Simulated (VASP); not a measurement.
# SiF: single point with PBE

The system is SiF.

```
CELL_PARAMETERS angstrom
0.00000 2.51478 2.51478
2.51478 0.00000 2.51478
2.51478 2.51478 0.00000
ATOMIC_POSITIONS crystal
Si 0.00000 0.00000 0.00000
F 0.50000 0.50000 0.50000
```

The cell was generated, and may not be a known phase.

| Quantity | Value |
| --- | --- |
| Program | VASP 6.6.1 |
| Task | single point |
| Functional | PBE |
| Potentials or basis | VASP PAW PBE potentials, release 64 (Si, F) |
| Cutoff | 600 eV |
| k mesh | 6 × 6 × 6 |
| Occupations | gaussian, width 0.1 eV |
| Spin | collinear spin |
| Starting moments | [0.0, 1.0] μB |
| Dipole correction | no |
| Further INCAR settings | ALGO = Normal; EDIFF = 1e-06; NBANDS = 16 |

The pressure is -0.2 GPa. The net moment is 0.00 μB per cell and the valence electrons inside the program's atomic spheres are Si 1.44; F 6.00.

Levels at points of the mesh, in eV from the Fermi level:
Spin up:
```csv
k point,band 3,band 4,band 5,band 6,band 7,band 8
"(0.00, 0.00, 0.00)",-5.86,-5.86,-5.86,4.36,4.36,4.36
"(0.50, 0.00, 0.00)",-5.94,-5.94,-2.64,-2.01,2.43,2.43
"(0.50, 0.50, 0.00)",-6.48,-6.48,-5.91,0.79,2.91,2.91
```
Spin down:
| k point | band 2 | band 3 | band 4 | band 5 | band 6 | band 7 | band 8 | band 9 |
| --- | --- | --- | --- | --- | --- | --- | --- | --- |
| (0.00, 0.00, 0.00) | -8.30 | -5.86 | -5.86 | -5.86 | 4.36 | 4.36 | 4.36 | 8.14 |
| (0.50, 0.00, 0.00) | -9.28 | -5.94 | -5.94 | -2.64 | -2.01 | 2.43 | 2.43 | 7.48 |
| (0.50, 0.50, 0.00) | -7.73 | -6.48 | -6.48 | -5.91 | 0.79 | 2.91 | 2.91 | 4.09 |

It took 24 s on 1 thread of Intel Xeon 8481C, on a shared host, peak memory 0.16 GiB.

Caveat: the k points lie up to 0.36 Å⁻¹ apart.
